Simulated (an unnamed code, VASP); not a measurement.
**One calculation of Se, two programs**

INCAR

```
PREC     = Accurate       # precision mode
ENCUT    = 520            # plane-wave cutoff, eV
EDIFF    = 1E-6           # SCF threshold, eV
ISMEAR   = -1             # smearing method
SIGMA    = 0.04           # smearing width, eV
LREAL    = False          # projectors in reciprocal space
LASPH    = True           # aspherical terms in the spheres
NELM     = 100            # most SCF steps
ALGO     = Normal         # electronic algorithm
ISIF     = 2              # what is computed and relaxed
LWAVE    = False          # write WAVECAR
LCHARG   = False          # write CHGCAR
GGA      = PE             # functional
NBANDS   = 16             # bands
```

KPOINTS

```
regular mesh
0
Gamma
  4 4 4
```

The input POSCAR:

```
Se
1.0
    4.3662000000      0.0000000000      0.0000000000
   -2.1831000000      3.7812401180      0.0000000000
    0.0000000000      0.0000000000      4.9536000000
Se
3
Direct
    0.7746000000      0.7746000000      0.0000000000
    0.0000000000      0.2254000000      0.6666666667
    0.2254000000      0.0000000000      0.3333333333
```

The input input.yaml:

```yaml
crystal:
  lattice:
    - [4.3662, 0.0, 0.0]
    - [-2.1831, 3.781240118, 0.0]
    - [0.0, 0.0, 4.9536]
  atoms:
    - { symbol: Se, position: [0.7746, 0.7746, 0.0] }
    - { symbol: Se, position: [0.0, 0.2254, 0.6666666667] }
    - { symbol: Se, position: [0.2254, 0.0, 0.3333333333] }
kpoints:
  mp_grid: { grid: [4, 4, 4] }
scf:
  occupations: { method: fermi_dirac, width: 0.04 }
hamiltonian:
  xc: pbe
  pseudopotentials: { kind: all_electron, lapw: { basis_error: 0.002 } }
output:
  forces: true
  stress: true
  eigenvalues: true
```

Alike in both runs: task single point; functional PBE; k mesh 4 × 4 × 4; occupations fermi-dirac, width 0.04 eV; no spin polarisation.

|  | VASP | unnamed code |
| --- | --- | --- |
| version | VASP 6.6.1 | unnamed code |
| potentials or method | VASP PAW PBE potentials, release 64 (Se), cutoff 520 eV | all-electron LAPW, scalar-relativistic |

```tsv
	VASP	unnamed code	unnamed code less VASP
gap on the k mesh at the Fermi level (eV)	1.20	1.21	+0.005
least direct gap on the mesh (eV)	1.63	1.65	+0.022
pressure (GPa)	2.9	2.8	-0.13
traceless stress, the component that is largest in VASP (GPa)	1.26	1.20	-0.058
rms of the force components (eV/Å)	0.251	0.229	-0.0222
```

Atom by atom the forces differ by 0.022 eV/Å (rms over components). The unnamed code ran all-electron here, and VASP with PAW potentials.

Time and hardware:

- unnamed code: 12 s of wall time on 2 threads of an Intel Xeon Platinum 8488C (Sapphire Rapids), started by `dft run input.yaml --threads 2 --pin off --max-ram 6144MiB --backend cpu --events-out ev --progress --plain --runs-dir out`.

Each run was timed once on a host shared with other jobs, which can slow it. A run may also have computed things that aren't shown. The unnamed code was a development build.
